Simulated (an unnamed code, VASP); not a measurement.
# Two plane-wave programs on Cs2Sn6W

The input INCAR:

```
PREC = Accurate
ENCUT = 520
EDIFF = 1E-7
ISMEAR = 0
SIGMA = 0.2454
LREAL = F
LASPH = T
NELM = 150
ALGO = Normal
ISIF = 2
LWAVE = F
LCHARG = T
LMAXMIX = 4
LDAU = T
LDAUTYPE = 2
LDAUL = 2 -1 -1
LDAUU = 3.3 0 0
LDAUJ = 0 0 0
LDAUPRINT = 1
GGA = PS
LELF = T
LVHAR = T
NBANDS = 68
```

KPOINTS

```
Automatic mesh
0
Gamma
  6 6 6
```

POSCAR

```
Cs2Sn6W
1.0
    0.0000000000      5.1396850000      5.1396850000
    5.1396850000      0.0000000000      5.1396850000
    5.1396850000      5.1396850000      0.0000000000
W Cs Sn
1 2 6
Direct
    0.0000000000      0.0000000000      0.0000000000
    0.2500000000      0.2500000000      0.2500000000
    0.7500000000      0.7500000000      0.7500000000
    0.2312000000      0.7688000000      0.7688000000
    0.7688000000      0.2312000000      0.7688000000
    0.7688000000      0.2312000000      0.2312000000
    0.2312000000      0.7688000000      0.2312000000
    0.7688000000      0.7688000000      0.2312000000
    0.2312000000      0.2312000000      0.7688000000
```

Input for the unnamed code:

```yaml
crystal:
  lattice:
    - [0.0, 5.139685, 5.139685]
    - [5.139685, 0.0, 5.139685]
    - [5.139685, 5.139685, 0.0]
  atoms:
    - { symbol: W, position: [0.0, 0.0, 0.0] }
    - { symbol: Cs, position: [0.25, 0.25, 0.25] }
    - { symbol: Cs, position: [0.75, 0.75, 0.75] }
    - { symbol: Sn, position: [0.2312, 0.7688, 0.7688] }
    - { symbol: Sn, position: [0.7688, 0.2312, 0.7688] }
    - { symbol: Sn, position: [0.7688, 0.2312, 0.2312] }
    - { symbol: Sn, position: [0.2312, 0.7688, 0.2312] }
    - { symbol: Sn, position: [0.7688, 0.7688, 0.2312] }
    - { symbol: Sn, position: [0.2312, 0.2312, 0.7688] }
  symmetry: { tolerance: 0.0003 }
kpoints:
  mp_grid: { grid: [6, 6, 6], shift: [0, 0, 0] }
  band_path:
    path:
      - [0.0, 0.0, 0.0]
      - [0.5, 0.0, 0.5]
      - [0.625, 0.25, 0.625]
      - [0.375, 0.375, 0.75]
      - [0.0, 0.0, 0.0]
      - [0.5, 0.5, 0.5]
      - [0.5, 0.25, 0.75]
      - [0.5, 0.0, 0.5]
    npoints: 10
magnetization:
  spin_polarized: false
scf:
  occupations: { method: gaussian, width: 0.2454 }
  lower_state_search: "off"
  max_iter: 200
hamiltonian:
  pseudopotentials: { kind: paw }
  xc: pbesol
  hubbard:
    projectors: all-electron-ortho-atomic
    sites: [{ species: W, l: d, u_eff: 3.3 }]
basis:
  ecutwfc: 420
  fft_grid_basis: typed
output:
  forces: true
  stress: true
  eigenvalues: true
  bader: true
  populations: true
  elf: true
  write_potential: true
  volumetric_format: npy
  dos:
    e_range: [-12, 8]
    de: 0.05
    projected: { site_lists: { Cs: [Cs], Sn: [Sn], W: [W] } }
  write_density: true
checkpoint:
  read: saved_state
```

Alike in both runs: task single point; functional PBEsol; k mesh 6 × 6 × 6; occupations gaussian, width 0.2454 eV; no spin polarisation; Hubbard terms W d U = 3.3 eV.

|  | VASP | unnamed code |
| --- | --- | --- |
| version | VASP 6.6.1 | unnamed code |
| potentials or method | VASP PAW PBE potentials, release 64 (W_sv, Cs_sv, Sn_d) | PAW plane waves |
| plane-wave cutoff (eV) | 520 | 420 |
| valence electrons in the cell | 116 | 116 |

The unnamed code gave:

```
pressure (GPa)                     : 14.0
rms of the force components (eV/Å) : 2.449
```

**Question.** What did VASP give for the same quantities?

**Answer.** Pressure (GPa): 14.8; rms of the force components (eV/Å): 2.561.

VASP's potentials were made for PBE, not for PBEsol. The programs project onto different local orbitals, so the same U acts differently, and such runs can settle in different states. Atom by atom the forces differ by 0.111 eV/Å (rms over components). The unnamed code's warnings: filled band counts differ across k points.

Spin-orbit coupling is off throughout.

Time and hardware:

|  | unnamed code | VASP |
| --- | --- | --- |
| wall time | 139 s | not given |
| run on | 1 thread | 1 core |
| processor | Intel Xeon Platinum 8488C (Sapphire Rapids) | Intel Xeon 8259CL |
| launch command | `dft run input.yaml --threads 1 --pin off --max-ram 2560MiB --backend cpu --events-out ev --progress --plain --runs-dir out` | `mpirun -np 1 vasp_std > vasp.out` |

Each run was timed once on a host shared with other jobs, which can slow it. A run may also have computed things that aren't shown. The unnamed code was a development build.
